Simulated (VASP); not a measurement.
Set up this calculation in VASP 6.6.1, as the native input.

- Task: single point
- Functional: PBE
- Potentials or basis: VASP PAW PBE potentials, release 64 (Ni, Si)
- Cutoff: 600 eV
- k mesh: 14 × 14 × 14
- Occupations: gaussian, width 0.1 eV
- Spin: no spin polarisation
- Dipole correction: no
- Further INCAR settings: ALGO = Normal; EDIFF = 1e-06; NBANDS = 16

The structure of Si2Ni lies in POSCAR:

```
Si2Ni
1.0
    0.0000000000      2.7231338129      2.7231338129
    2.7231338129      0.0000000000      2.7231338129
    2.7231338129      2.7231338129      0.0000000000
Ni Si
1 2
Direct
    0.0000000000      0.0000000000      0.0000000000
    0.2500000000      0.2500000000      0.2500000000
    0.7500000000      0.7500000000      0.7500000000
```

One way to write it, as run:

INCAR

```
PREC     = Accurate       # precision mode
ENCUT    = 600            # plane-wave cutoff, eV
EDIFF    = 1E-6           # SCF threshold, eV
ISMEAR   = 0              # smearing method
SIGMA    = 0.1            # smearing width, eV
LREAL    = False          # projectors in reciprocal space
LASPH    = True           # aspherical terms in the spheres
NELM     = 120            # most SCF steps
ALGO     = Normal         # electronic algorithm
ISIF     = 2              # what is computed and relaxed
LWAVE    = False          # write WAVECAR
LCHARG   = False          # write CHGCAR
GGA      = PE             # functional
NBANDS   = 16             # bands
GGA_COMPAT= False
```

KPOINTS

```
regular mesh
0
Gamma
  14 14 14
```

Potentials or basis: VASP PAW PBE potentials, release 64 (Ni, Si).

Launch:

```sh
$ cat potpaw_PBE.64/Ni/POTCAR potpaw_PBE.64/Si/POTCAR > POTCAR
$ mpirun -np 1 vasp_std > vasp.out
```

It gave:

| Quantity | Value |
| --- | --- |
| Pressure | -0.1 GPa |
| Band gap on the k mesh | zero (bands 9 and 10 overlap by 2.14 eV) |

It took 120 s on 1 thread of Intel Xeon 8481C, on a shared host, peak memory 0.23 GiB.
